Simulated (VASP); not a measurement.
# MgS: single point with PBEsol

Crystal: MgS.

```xyz
2
Lattice="-0.0160 2.5813 2.5966 2.5813 -0.0160 2.5966 2.5653 2.5653 0.0000" Properties=species:S:1:pos:R:3 pbc="T T T"
Mg    0.0000    0.0000    0.0000
S     2.5653    2.5653    2.5966
```

```yaml
Program: VASP 6.6.1
Task: single point
Functional: PBEsol
Potentials_or_basis: VASP PAW PBE potentials, release 64 (Mg, S)
Cutoff: 600 eV
k_mesh: 6 × 6 × 6
Occupations: gaussian, width 0.01 eV
Spin: no spin polarisation
Dipole_correction: no
Further_INCAR_settings: ALGO = Normal; EDIFF = 1e-06; NBANDS = 11
```

The pressure is 0.3 GPa and the band gap on the k mesh is 2.68 eV (least direct gap 3.68 eV).

Stress tensor (GPa, compression positive):
```
 0.50  0.68  0.00
 0.68  0.50  0.00
 0.00  0.00 -0.18
```

Levels at points of the mesh, in eV from the valence-band top:
```tsv
k point	band 2	band 3	band 4	band 5	band 6	band 7
(0.00, 0.00, 0.00)	-0.12	-0.03	0.00	3.68	7.70	7.75
(0.50, 0.00, 0.00)	-5.06	-0.68	-0.61	4.41	6.77	6.92
(0.50, 0.50, 0.00)	-4.41	-1.86	-1.70	2.70	4.16	11.95
(0.00, 0.00, 0.50)	-5.02	-0.71	-0.68	4.33	6.74	6.75
(0.50, 0.00, 0.50)	-4.40	-1.83	-1.78	2.68	4.13	12.00
```

Wall time 32 s on 1 thread of Intel Xeon 8481C, on a shared host, peak memory 0.18 GiB.

Caveat: the PAW data sets were made with another functional, which shifts forces and pressure a little. A k mesh can miss the band edges.
